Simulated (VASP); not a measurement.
# Pt (Fm-3m) in VASP: single point with PBE

Aim: the single point of Pt with PBE.

All numbers are computed with VASP 6.6.1; they aren't measurements. Logs are shortened: lines on timing, memory, paths and dates and some standing lists are left out, and cuts for length are marked.

## 1. The cell of the first run

It takes space group Fm-3m (No. 225, cubic). Conventional cell: a = 3.970 Å, b = 3.970 Å, c = 3.970 Å, α = 90.00°, β = 90.00°, γ = 90.00°. Pt (site symmetry m-3m) has 12 Pt at 2.81 Å within 3.7 Å.

## 2. Single point, PBE

Contents of POSCAR:

```
Pt
1.0
    0.0000000000      1.9850557243      1.9850557243
    1.9850557243      0.0000000000      1.9850557243
    1.9850557243      1.9850557243      0.0000000000
Pt
1
Direct
    0.0000000000      0.0000000000      0.0000000000
```

Contents of INCAR.step1:

```
ALGO = Normal
EDIFF = 1E-6
ENCUT = 400
GGA = PE
GGA_COMPAT = False
ISIF = 2
ISMEAR = 0
LASPH = True
LCHARG = True
LMAXMIX = 4
LORBIT = 11
LREAL = False
LWAVE = False
NBANDS = 11
NEDOS = 2001
NELM = 120
PREC = Accurate
SIGMA = 0.1
```

Contents of KPOINTS.step1:

```
k-points
0
Gamma
  18 18 18
```

Contents of INCAR.step2:

```
ALGO = Normal
EDIFF = 1E-6
ENCUT = 400
GGA = PE
GGA_COMPAT = False
ICHARG = 11
ISIF = 2
ISMEAR = -5
LASPH = True
LCHARG = False
LMAXMIX = 4
LORBIT = 10
LREAL = False
LWAVE = False
NBANDS = 11
NEDOS = 1001
NELM = 120
PREC = Accurate
SIGMA = 0.1
```

Contents of KPOINTS.step2:

```
k-points
0
Gamma
  27 27 27
```

Potentials or basis: VASP PAW PBE potentials, release 64 (Pt).

On the command line:

```sh
cat potpaw_PBE.64/Pt/POTCAR > POTCAR
cp INCAR.step1 INCAR
cp KPOINTS.step1 KPOINTS
mpirun -np 1 vasp_std > vasp.out
cp INCAR.step2 INCAR
cp KPOINTS.step2 KPOINTS
mpirun -np 1 vasp_std > vasp.out
```

OUTCAR:

```text
EDIFF = 1E-6
   ENCUT = 400
   GGA = PE
   ICHARG = 11
   ISIF = 2
   ISMEAR = -5
   LASPH = True
   LORBIT = 10
   LREAL = False
   NELM = 120
   PREC = Accurate

 ion  position               nearest neighbor table
   1  0.000  0.000  0.000-

  LATTYP: Found a face centered cubic cell.
 ALAT       =     3.9701114486

  Lattice vectors:

 A1 = (   0.0000000000,   1.9850557243,   1.9850557243)
 A2 = (   1.9850557243,   0.0000000000,   1.9850557243)
 A3 = (   1.9850557243,   1.9850557243,   0.0000000000)

Analysis of symmetry for initial positions (statically):
=====================================================================
 Subroutine PRICEL returns:
 Original cell was already a primitive cell.

 Routine SETGRP: Setting up the symmetry group for a
 face centered cubic supercell.

 Subroutine GETGRP returns: Found 48 space group operations
 (whereof 48 operations were pure point group operations)
 out of a pool of 48 trial point group operations.

The static configuration has the point symmetry O_h .

Analysis of symmetry for dynamics (positions and initial velocities):
=====================================================================
 Subroutine PRICEL returns:
 Original cell was already a primitive cell.

 Routine SETGRP: Setting up the symmetry group for a
 face centered cubic supercell.

 Subroutine GETGRP returns: Found 48 space group operations
 (whereof 48 operations were pure point group operations)
 out of a pool of 48 trial point group operations.

The dynamic configuration has the point symmetry O_h .

 Subroutine INISYM returns: Found 48 space group operations
 (whereof 48 operations are pure point group operations),
 and found     1 'primitive' translations

----------------------------------------------------------------------------------------

                                     Primitive cell

  volume of cell :      15.6440

  direct lattice vectors                    reciprocal lattice vectors
     0.000000000  1.985055724  1.985055724    -0.251882098  0.251882098  0.251882098
     1.985055724  0.000000000  1.985055724     0.251882098 -0.251882098  0.251882098
     1.985055724  1.985055724  0.000000000     0.251882098  0.251882098 -0.251882098

  length of vectors
     2.807292727  2.807292727  2.807292727     0.436272591  0.436272591  0.436272591

  position of ions in fractional coordinates (direct lattice)
     0.000000000  0.000000000  0.000000000

  ion indices of the primitive-cell ions
   primitive index   ion index
                 1           1

----------------------------------------------------------------------------------------

 KPOINTS: k-points

Automatic generation of k-mesh.
 Grid dimensions read from file:
 generate k-points for:   27   27   27

 Generating k-lattice:

  Cartesian coordinates                     Fractional coordinates (reciprocal lattice)
    -0.009328967  0.009328967  0.009328967     0.037037037  0.000000000  0.000000000
     0.009328967 -0.009328967  0.009328967     0.000000000  0.037037037  0.000000000
     0.009328967  0.009328967 -0.009328967     0.000000000  0.000000000  0.037037037

  Length of vectors
     0.016158244  0.016158244  0.016158244

  Shift w.r.t. Gamma in fractional coordinates (k-lattice)
     0.000000000  0.000000000  0.000000000

 TETIRR: Found   2653 inequivalent tetrahedra from   118098

 Subroutine IBZKPT returns following result:
 ===========================================

 Found    560 irreducible k-points:

 Following reciprocal coordinates:
            Coordinates               Weight
  0.000000  0.000000  0.000000      1.000000
  0.037037  0.000000  0.000000      8.000000
  0.074074  0.000000  0.000000      8.000000
  0.111111  0.000000  0.000000      8.000000
  0.148148  0.000000  0.000000      8.000000
  0.185185  0.000000  0.000000      8.000000
[... 16 lines left out ...]
  0.333333  0.037037  0.000000     24.000000
  0.370370  0.037037  0.000000     24.000000
 [... further k-points ...]
   k-points           NKPTS =    560   k-points in BZ     NKDIM =    560   number of bands    NBANDS=     11
   number of dos      NEDOS =   1001   number of ions     NIONS =      1
   total plane-waves  NPLWV =   5832
   dimension x,y,z NGX =    18 NGY =   18 NGZ =   18
   dimension x,y,z NGXF=    36 NGYF=   36 NGZF=   36
   ions per type =               1
   NGX,Y,Z   is equivalent  to a cutoff of  10.66, 10.66, 10.66 a.u.
   NGXF,Y,Z  is equivalent  to a cutoff of  21.32, 21.32, 21.32 a.u.
 SYSTEM =  unknown system
   PREC   = accura    normal or accurate (medium, high low for compatibility)
   ISTART =      0    job   : 0-new  1-cont  2-samecut
   ICHARG =     11    charge: 1-file 2-atom 10-const
   ISPIN  =      1    spin polarized calculation?
   LNONCOLLINEAR =      F non collinear calculations
   LSORBIT =      F    spin-orbit coupling
   LASPH  =      T    aspherical Exc in radial PAW
   ENCUT  =  400.0 eV  29.40 Ry    5.42 a.u.   4.58  4.58  4.58*2*pi/ulx,y,z
   NELM   =    120;   NELMIN=  2; NELMDL=  0     # of ELM steps
   EDIFF  = 0.1E-05   stopping-criterion for ELM
   LREAL  =      F    real-space projection
   EDIFFG = 0.1E-04   stopping-criterion for IOM
   NSW    =      0    number of steps for IOM
   IBRION =     -1    ionic relax: 0-MD 1-quasi-New 2-CG
   NFREE  =      0    steps in history (QN), initial steepest desc. (CG)
   ISIF   =      2    stress and relaxation
   ISYM   =      2    0-nonsym 1-usesym 2-fastsym
   POTIM  = 0.5000    time-step for ionic-motion
   TEBEG  =    0.0;   TEEND  =   0.0 temperature during run
   PSTRESS=    0.0 pullay stress
   NELECT =      10.0000    total number of electrons
   NUPDOWN=      -1.0000    fix difference up-down
   EMIN   =  10.00;   EMAX   =-10.00  energy-range for DOS
   EFERMI =   0.00;   METHOD = LEGACY
   ISMEAR =    -5;   SIGMA  =   0.10  broadening in eV -4-tet -1-fermi 0-gaus
   EFERMI_NEDOS =   21; number of points for ismear=-14 and -15
   IALGO  =     38    algorithm
   IMIX   =      4    mixing-type and parameters
     AMIX     =   0.40;   BMIX     =  1.00
     AMIX_MAG =   1.60;   BMIX_MAG =  1.00
  volume/ion in A,a.u.               =      15.64       105.57
  Fermi-wavevector in a.u.,A,eV,Ry     =   1.410237  2.664962 27.058840  1.988769
  Thomas-Fermi vector in A             =   2.532211
   LORBIT       =     10    0 simple, 1 ext, 2 COOP (PROOUT), +10 PAW based schemes
   GGA     = PE    functional components
   LHFCALC =     F    Hartree Fock is set to
   AEXX    =    0.0000 exact exchange contribution
   IVDW    =     0    specifies the selected vdW correction
   LEPSILON=     F    determine dielectric tensor
   LRPA    =     F    only Hartree local field effects (RPA)
 non-spin polarized calculation
 Fermi weights with tetrahedron method with Bloechl corrections
  energy-cutoff  :      400.00
  volume of cell :       15.64
 maximum number of plane-waves:       297

 number of electron       9.9999997 magnetization

 Free energy of the ion-electron system (eV)
  ---------------------------------------------------
  ext. energy  EPLUGINS =         0.00000000
  ---------------------------------------------------
  free energy    TOTEN  =        -6.09743834 eV

  energy without entropy =       -6.09743834  energy(sigma->0) =       -6.09743834

 E-fermi :  10.5583     XC(G=0): -13.2716

 val. band max:       10.5844658512   @ k =   0.4444   0.1111   0.0000
 cond. band min:      10.4899347506   @ k =   0.4074   0.0741   0.0000
 fundamental gap:     -0.0945311006
 Fermi energy:        10.5583285358

 k-point     1 :       0.0000    0.0000    0.0000
  band No.  band energies     occupation
      1       0.7635      2.00000
      2       7.0040      2.00000
      3       7.0040      2.00000
      4       7.0040      2.00000
      5       9.0317      2.00000
      6       9.0317      2.00000
      7      25.3103      0.00000
      8      30.0693      0.00000
      9      30.0693      0.00000
     10      30.0693      0.00000
     11      35.2811      0.00000

 k-point     2 :       0.0370    0.0000    0.0000
  band No.  band energies     occupation
      1       0.8171      2.00000
      2       6.9803      2.00000
      3       7.0253      2.00000
      4       7.0253      2.00000
      5       9.0197      2.00000
      6       9.0197      2.00000
      7      25.3924      0.00000
      8      29.7512      0.00000
      9      30.1495      0.00000
     10      30.1495      0.00000
     11      35.6284      0.00000

 k-point     3 :       0.0741    0.0000    0.0000
  band No.  band energies     occupation
      1       0.9759      2.00000
      2       6.9136      2.00000
      3       7.0859      2.00000
      4       7.0859      2.00000
      5       8.9881      2.00000
      6       8.9881      2.00000
      7      25.6285      0.00000
      8      28.9785      0.00000
      9      30.3868      0.00000
     10      30.3868      0.00000
     11      36.3964      0.00000

 k-point     4 :       0.1111    0.0000    0.0000
  band No.  band energies     occupation
      1       1.2336      2.00000
      2       6.8171      2.00000
      3       7.1748      2.00000
      4       7.1748      2.00000
      5       8.9504      2.00000
      6       8.9504      2.00000
      7      25.9855      0.00000
      8      28.0022      0.00000
      9      30.7705      0.00000
     10      30.7705      0.00000
     11      36.6231      0.00000
[... 239 lines left out ...]
 k-point    22 :       0.2963    0.0370    0.0000
  band No.  band energies     occupation
      1       3.1433      2.00000
      2       6.8109      2.00000
      3       7.2916      2.00000
      4       7.3459      2.00000
      5       9.2942      2.00000
      6       9.6045      2.00000
      7      22.4899      0.00000
      8      26.6494      0.00000
      9      31.6205      0.00000
     10      32.9780      0.00000
     11      34.1069      0.00000

 k-point    23 :       0.3333    0.0370    0.0000
  band No.  band energies     occupation
      1       3.4144      2.00000
      2       7.1615      2.00000
      3       7.2487      2.00000
      4       7.2666      2.00000
      5       9.6122      2.00000
      6       9.8679      2.00000
      7      21.1120      0.00000
      8      26.2016      0.00000
      9      31.0492      0.00000
     10      32.1642      0.00000
     11      35.6298      0.00000

 k-point    24 :       0.3704    0.0370    0.0000
  band No.  band energies     occupation
      1       3.5694      2.00000
      2       7.0943      2.00000
      3       7.1796      2.00000
      4       7.8071      2.00000
      5       9.9582      2.00000
      6      10.1292      2.00000
      7      19.7223      0.00000
      8      25.7606      0.00000
      9      30.3909      0.00000
     10      31.2442      0.00000
     11      36.0511      0.00000

 [... further k-points ...]

------------------------ aborting loop because EDIFF is reached ----------------------------------------

  FORCE on cell =-STRESS in cart. coord.  units (eV):
  Direction    XX          YY          ZZ          XY          YZ          ZX
  --------------------------------------------------------------------------------------
  -------------------------------------------------------------------------------------
  Total       -0.0303480     -0.0303480     -0.0303480      0.0000000     -0.0000000     -0.0000000
  in kB       -3.1080777     -3.1080777     -3.1080777      0.0000000     -0.0000000     -0.0000000
  external PRESSURE =      -3.1080777 kB  Pullay stress =       0.0000000 kB

 VOLUME and BASIS-vectors are now :
 -----------------------------------------------------------------------------
  energy-cutoff  :      400.00
  volume of cell :       15.64
      direct lattice vectors                 reciprocal lattice vectors
     0.000000000  1.985055724  1.985055724    -0.251882098  0.251882098  0.251882098
     1.985055724  0.000000000  1.985055724     0.251882098 -0.251882098  0.251882098
     1.985055724  1.985055724  0.000000000     0.251882098  0.251882098 -0.251882098

 POSITION                                       TOTAL-FORCE (eV/Angst)
 -----------------------------------------------------------------------------------
      0.00000      0.00000      0.00000         0.000000      0.000000      0.000000
 -----------------------------------------------------------------------------------
    total drift:                               -0.000000      0.000000     -0.000000

  FREE ENERGIE OF THE ION-ELECTRON SYSTEM (eV)
  ---------------------------------------------------
  free  energy   TOTEN  =        -6.0974383442 eV

  energy  without entropy=       -6.0974383442  energy(sigma->0) =       -6.09743834

 total charge

# of ion       s       p       d       tot
------------------------------------------
    1        0.619   0.567   8.018   9.204
```

Wall time 35 s (1 thread of Intel Xeon (Emerald Rapids), shared host); peak memory 0.17 GiB.

What came out:

```
Valence electrons inside the program's atomic spheres : Pt 9.20
```

Levels at points of the mesh, in eV from the Fermi level:
```csv
k point,band 2,band 3,band 4,band 5,band 6,band 7,band 8,band 9
"(0.00, 0.00, 0.00)",-3.55,-3.55,-3.55,-1.53,-1.53,14.75,19.51,19.51
```

Caveat: spin-orbit coupling is left out, which moves the levels of the heavy elements.
